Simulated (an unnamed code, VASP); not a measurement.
**AlGa2: VASP beside the unnamed code**

```
CELL_PARAMETERS angstrom
4.75371 0.00000 0.00000
-2.37685 4.11683 0.00000
0.00000 0.00000 2.80817
ATOMIC_POSITIONS crystal
Al 0.00000 0.00000 0.00000
Ga 0.33333 0.66667 0.38789
Ga 0.66667 0.33333 0.61211
```

Change from the starting cell: species swapped into the TmCd2 type (P-3m1, No. 164).

Alike in both runs: functional PBE; k mesh 12 × 12 × 16; occupations gaussian, width 0.1 eV; no spin polarisation.

The unnamed code relaxed the structure, and its values are those at the end. VASP's run is a single point on that final structure, the one shown.

```csv
,VASP,unnamed code
version,VASP 6.6.1,unnamed code
potentials or method,"VASP PAW PBE potentials, release 64 (Al, Ga_d)","scalar-relativistic, plane waves, PAW"
plane-wave cutoff (eV),520,420
valence electrons in the cell,29,29
```

```tsv
	VASP	unnamed code	unnamed code less VASP
gap on the k mesh at the Fermi level (eV)	none	none	-
pressure (GPa)	0.1	0.0	-0.06
```

A gap of «none» marks a metal or a gap that the smearing closes.

Run times:

- unnamed code: 101 s of wall time on 1 thread of an AMD EPYC 7R43 (Zen 3), started by `dft run input.yaml --threads 1 --pin off --max-ram 2560MiB --backend cpu --events-out ev --progress --plain --runs-dir out`.

Each time is that of a single run on a host shared with other jobs, which can slow it. The unnamed code's time covers its whole relaxation, of 7 steps. The unnamed code was a development build.
